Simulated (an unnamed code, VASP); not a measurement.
One calculation of Al2BN, two programs

Contents of INCAR:

```
SYSTEM = Al2BN
PREC = Accurate
ENCUT = 520
EDIFF = 1E-6
ISMEAR = 0
SIGMA = 0.1
LREAL = .FALSE.
LASPH = .TRUE.
NELM = 60
ALGO = Normal
ISIF = 2
LWAVE = .FALSE.
LCHARG = .FALSE.
GGA = PE
NBANDS = 24
```

Contents of KPOINTS:

```
regular mesh
0
G
  6 6 2
  0 0 0
```

Contents of POSCAR:

```
Al2BN
1.0
    3.0457448639      0.0000000000      0.0000000000
   -0.6925984581      3.3225874554      0.0000000000
   -0.7130398713     -1.1573042006      8.8420544188
Al B N
4 2 2
Direct
    0.8565824371      0.1862466336      0.8274490212
    0.7720184852      0.4389496481      0.3564723453
    0.3146896801      0.5858568779      0.6088556953
    0.4503364996      0.6694276024      0.0425441422
    0.0416213085      0.1268040144      0.0885872170
    0.8614677614      0.0055286319      0.5294001319
    0.4638575839      0.5865832658      0.8193044096
    0.2394262441      0.4006033258      0.2273870374
```

Input for the unnamed code:

```yaml
crystal:
  lattice:
    - [3.0457448639, 0.0, 0.0]
    - [-0.6925984581, 3.3225874554, 0.0]
    - [-0.7130398713, -1.1573042006, 8.8420544188]
  atoms:
    - { symbol: Al, position: [0.8565824371, 0.1862466336, 0.8274490212] }
    - { symbol: Al, position: [0.7720184852, 0.4389496481, 0.3564723453] }
    - { symbol: Al, position: [0.3146896801, 0.5858568779, 0.6088556953] }
    - { symbol: Al, position: [0.4503364996, 0.6694276024, 0.0425441422] }
    - { symbol: B, position: [0.0416213085, 0.1268040144, 0.088587217] }
    - { symbol: B, position: [0.8614677614, 0.0055286319, 0.5294001319] }
    - { symbol: "N", position: [0.4638575839, 0.5865832658, 0.8193044096] }
    - { symbol: "N", position: [0.2394262441, 0.4006033258, 0.2273870374] }
basis:
  ecutwfc: 420
kpoints:
  mp_grid: { grid: [6, 6, 2] }
hamiltonian:
  xc: pbe
scf:
  occupations: { method: gaussian, width: 0.1 }
  lower_state_search: "off"
output:
  forces: true
  stress: true
  eigenvalues: true
```

Change from the starting cell: the structure that the rattled cell fell into.

Alike in both runs: task single point; functional PBE; k mesh 6 × 6 × 2; occupations gaussian, width 0.1 eV; no spin polarisation.

|  | VASP | unnamed code |
| --- | --- | --- |
| version | VASP 6.6.1 | unnamed code |
| potentials or method | VASP PAW PBE potentials, release 64 (Al, B, N), cutoff 520 eV | scalar-relativistic, plane waves, PAW |
| valence electrons in the cell | 28 | 28 |

The unnamed code gave:

```
gap on the k mesh at the Fermi level (eV)                     : none
pressure (GPa)                                                : 0.1
traceless stress, the component that is largest in VASP (GPa) : -0.24
rms of the force components (eV/Å)                            : 0.010
```

Q: What did VASP give for the same quantities?

A: gap on the k mesh at the Fermi level (eV): none; pressure (GPa): 0.0; traceless stress, the component that is largest in VASP (GPa): -0.24; rms of the force components (eV/Å): 0.019.

Atom by atom the forces differ by 0.010 eV/Å (rms over components). A gap of «none» marks a metal or a gap that the smearing closes. The functional is the same, so the differences come from potentials, cutoffs and numerics.

Time and hardware:

|  | unnamed code | VASP |
| --- | --- | --- |
| wall time | 7.6 s | not given |
| run on | 1 thread | 1 core |
| processor | Arm Neoverse V1 | Intel Xeon 8259CL |
| launch command | `dft run input.yaml --threads 1 --pin off --max-ram 2560MiB --backend cpu --events-out ev --progress --plain --runs-dir out` | `mpirun -np 1 vasp_std > vasp.out` |

Each run was timed once on a host shared with other jobs, which can slow it. A time includes anything else that the run computed. The unnamed code was a development build. These times show the scale of the cost.
